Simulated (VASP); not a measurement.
Input of a VASP 6.6.1 run:

Contents of INCAR:

```
PREC = Accurate ; ENCUT = 500
EDIFF = 1E-6 ; ISMEAR = 1
SIGMA = 0.1 ; LREAL = F
LASPH = T ; NELM = 200
ALGO = Normal ; ISIF = 2
LWAVE = F ; LCHARG = F
ISPIN = 2 ; MAGMOM = -0.18 3.99 3.56
LORBIT = 11 ; LMAXMIX = 4
GGA = PE ; NBANDS = 30
GGA_COMPAT = F
```

File KPOINTS:

```
Automatic mesh
0
Gamma
  4 4 4
```

The input POSCAR:

```
YMn2
1.0
    0.0000000000      3.2301690000      3.2301690000
    3.2301690000      0.0000000000      3.2301690000
    3.2301690000      3.2301690000      0.0000000000
Y Mn
1 2
Direct
    0.0000000000      0.0000000000      0.0000000000
    0.5000000000      0.5000000000      0.5000000000
    0.7500000000      0.7500000000      0.7500000000
```

Potentials or basis: VASP PAW PBE potentials, release 64 (Y_sv, Mn_pv).

Command:

```sh
$ cat potpaw_PBE.64/Y_sv/POTCAR potpaw_PBE.64/Mn_pv/POTCAR > POTCAR
$ mpirun -np 1 vasp_std > vasp.out
```

Task: Predict the pressure.

Result: -0.1 GPa.

Task: Estimate the site moments.

Result: Y -0.23; Mn +3.60, +3.22 μB.

Task: What does it give for the net moment?

Result: 6.72 μB per cell.

Caveat: the k points lie up to 0.42 Å⁻¹ apart.

Cost: the PBE single point behind this (3 atoms in its input) needed 65 s on one MPI rank of Intel Xeon 8481C. The host was shared, so the time is rough.
